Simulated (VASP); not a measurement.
The system is Al5GaN6.

```
Al Ga N
1.0
     2.36312   -7.08935    0.00000
     2.36312    7.08935    0.00000
     0.00000    0.00000    4.72624
Al Ga N
5 1 6
Direct
  0.33333 0.66667 0.00000
  0.83333 0.16667 0.50000
  0.66667 0.33333 0.00000
  0.16667 0.83333 0.50000
  0.00000 0.00000 0.00000
  0.50000 0.50000 0.50000
  0.66667 0.33333 0.50000
  0.16667 0.83333 0.00000
  0.00000 0.00000 0.50000
  0.50000 0.50000 0.00000
  0.33333 0.66667 0.50000
  0.83333 0.16667 0.00000
```

- Program: VASP 6.6.1
- Task: relaxation of cell and atoms
- Functional: PBE
- Potentials or basis: VASP PAW PBE potentials, release 64 (Al, Ga_d, N)
- Cutoff: 600 eV
- k mesh: 4 × 4 × 4
- Occupations: gaussian, width 0.1 eV
- Spin: no spin polarisation

At the start: pressure -41.8 GPa; volume 13.20 Å³/atom.

Question: Where does the relaxation end?

Answer: Over 9 steps the energy falls by 871.3 meV/atom and the volume is 8.66 Å³/atom (-34.4 %); space group Cmmm (No. 65, to 0.1 Å) before and after.

The path:
| step | energy change (eV) | largest force (eV/Å) | pressure (GPa) | volume (Å³) |
| --- | --- | --- | --- | --- |
| 1 | 0.0000 | 0.4047 | -41.76 | 158.36 |
| 2 | -9.1250 | 0.7239 | 38.89 | 91.89 |
| 3 | -10.4335 | 0.6131 | -0.18 | 103.98 |
| 4 | -10.4284 | 0.6201 | 2.08 | 103.04 |
| 5 | -10.4500 | 0.1205 | -1.79 | 104.65 |
| 6 | -10.4514 | 0.1487 | -1.06 | 104.32 |
| 7 | -10.4557 | 0.0503 | 0.20 | 103.79 |
| 8 | -10.4558 | 0.0562 | 0.08 | 103.84 |
| 9 | -10.4561 | 0.0239 | 0.01 | 103.87 |

Final structure:
```xyz
12
Lattice="2.0531 -6.1613 0.0000 2.0531 6.1613 0.0000 0.0000 0.0000 4.1056" Properties=species:S:1:pos:R:3 pbc="T T T"
Al    2.0531    2.0653    0.0000
Al    2.0531   -4.1060    2.0528
Al    2.0531   -2.0653    0.0000
Al    2.0531    4.1060    2.0528
Al    2.0531    6.1613    0.0000
Ga    2.0531    0.0000    2.0528
N     2.0531   -2.0995    2.0528
N     2.0531    4.1171    0.0000
N     2.0531    6.1613    2.0528
N     2.0531    0.0000    0.0000
N     2.0531    2.0995    2.0528
N     2.0531   -4.1171    0.0000
```

Caveat: the volume moved by over 15 % at a fixed basis, so the end points are rough.

Cost: the PBE cell relaxation behind this (12 atoms in its input) took 13 min of wall time on one MPI rank of AMD EPYC 9R45 (Zen 5). The command was `mpirun -np 1 vasp_std > vasp.out`. The host was shared, so the time is rough.
